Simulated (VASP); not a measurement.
Input of a VASP 6.6.1 run:

File INCAR:

```
SYSTEM = Si2W3
  PREC = Accurate
  ENCUT = 520
  EDIFF = 1E-7
  ISMEAR = 0
  SIGMA = 0.15
  LREAL = .FALSE.
  LASPH = .TRUE.
  NELM = 80
  ALGO = Fast
  ISIF = 2
  LWAVE = .FALSE.
  LCHARG = .TRUE.
  GGA = PS
  LELF = .TRUE.
  LVHAR = .TRUE.
  NBANDS = 61
```

File KPOINTS:

```
Automatic mesh
0
G
  6 6 12
  0 0 0
```

The input POSCAR:

```
Si2W3
1.0
    6.5824376067      0.0000000000      0.0000000000
    0.0000000000      6.5824376067      0.0000000000
    0.0000000000      0.0000000000      3.2749106405
Si W
4 6
Direct
    0.1273643580      0.6273643580      0.0000000000
    0.8592077368      0.3592077368      0.0000000000
    0.6273643580      0.8592077368      0.0000000000
    0.3592077368      0.1273643580      0.0000000000
    0.5000000000      0.5000000000      0.0000000000
    0.0000000000      0.0000000000      0.0000000000
    0.6598576525      0.1598576525      0.5000000000
    0.3401423475      0.8401423475      0.5000000000
    0.1598576525      0.3401423475      0.5000000000
    0.8401423475      0.6598576525      0.5000000000
```

Potentials or basis: VASP PAW PBE potentials, release 64 (Si, W_sv).

The run is started by

```bash
$ cat potpaw_PBE.64/Si/POTCAR potpaw_PBE.64/W_sv/POTCAR > POTCAR
$ mpirun -np 1 vasp_std > vasp.out
```

Predict the band gap on the k mesh.

zero (bands 50 and 51 overlap by 1.72 eV).

Estimate the pressure.

0.8 GPa.

Estimate the largest force.

0.905 eV/Å.

Forces in eV/Å, atoms in the order of the input:
```
Si   0.524  0.524  0.000
Si   0.539  0.539  0.000
Si   0.650  0.631  0.000
Si   0.631  0.650  0.000
W   -0.459 -0.540  0.000
W   -0.540 -0.459  0.000
W   -0.533 -0.533  0.000
W   -0.572 -0.572  0.000
W   -0.084 -0.156  0.000
W   -0.156 -0.084  0.000
```

Caveat: the cell differs from its parent crystal (all Si atoms moved +0.062 Å, as atom 1 towards its neighbour atom 2 (Si) at 2.496 Å); the PAW data sets were made with another functional, which shifts forces and pressure a little; spin-orbit coupling is left out, which moves the levels of the heavy elements.

Run time: the PBEsol single point behind this (10 atoms in its input) took 8.4 min of wall time on one MPI rank of Intel Xeon 6975P-C (Granite Rapids). The host was shared with other jobs, which can slow a run.
